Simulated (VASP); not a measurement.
Set up this calculation in VASP 6.6.1, as the native input.

- Task: single point
- Functional: PBE
- Potentials or basis: VASP PAW PBE potentials, release 64 (Ni_sv_GW, O_h)
- Cutoff: 1340 eV
- k mesh: 10 × 10 × 10
- Occupations: fermi-dirac, width 0.05 eV
- Spin: collinear spin, ferromagnetic start
- Starting moments: [1.0, 0.0] μB
- Dipole correction: no
- Further INCAR settings: ALGO = Normal; EDIFF = 1e-06; NBANDS = 23

The structure of NiO lies in POSCAR:

```
NiO
1.0
    0.0000000000      2.2369323500      2.2369323500
    2.2369323500      0.0000000000      2.2369323500
    2.2369323500      2.2369323500      0.0000000000
Ni O
1 1
Direct
    0.0000000000      0.0000000000      0.0000000000
    0.2500000000      0.2500000000      0.2500000000
```

The input as run:

INCAR

```
SYSTEM = NiO
  PREC = Accurate
  ENCUT = 1340
  EDIFF = 1E-6
  ISMEAR = -1
  SIGMA = 0.05
  LREAL = .FALSE.
  LASPH = .TRUE.
  NELM = 200
  ALGO = Normal
  ISIF = 2
  LWAVE = .FALSE.
  LCHARG = .TRUE.
  ISPIN = 2
  MAGMOM = 1 0
  LORBIT = 11
  LMAXMIX = 4
  GGA = PE
  LELF = .TRUE.
  LVHAR = .TRUE.
  NBANDS = 23
  GGA_COMPAT = .FALSE.
```

KPOINTS

```
regular mesh
0
G
  10 10 10
  0 0 0
```

Potentials or basis: VASP PAW PBE potentials, release 64 (Ni_sv_GW, O_h).

Run with:

```sh
$ cat potpaw_PBE.64/Ni_sv_GW/POTCAR potpaw_PBE.64/O_h/POTCAR > POTCAR
$ mpirun -np 1 vasp_std > vasp.out
```

It gave:

The pressure is 1.2 GPa and the net moment is 1.93 μB per cell. The site moments are Ni +1.53; O +0.27 μB. The valence electrons inside the program's atomic spheres are Ni 16.20; O 3.34.

Caveat: a cell with one magnetic atom can't hold antiferromagnetic order, which such compounds often take.

It took 3.6 min on 1 thread of Intel(R) Xeon(R) 6975P-C (Granite Rapids) (shared host), peak memory 0.42 GiB.
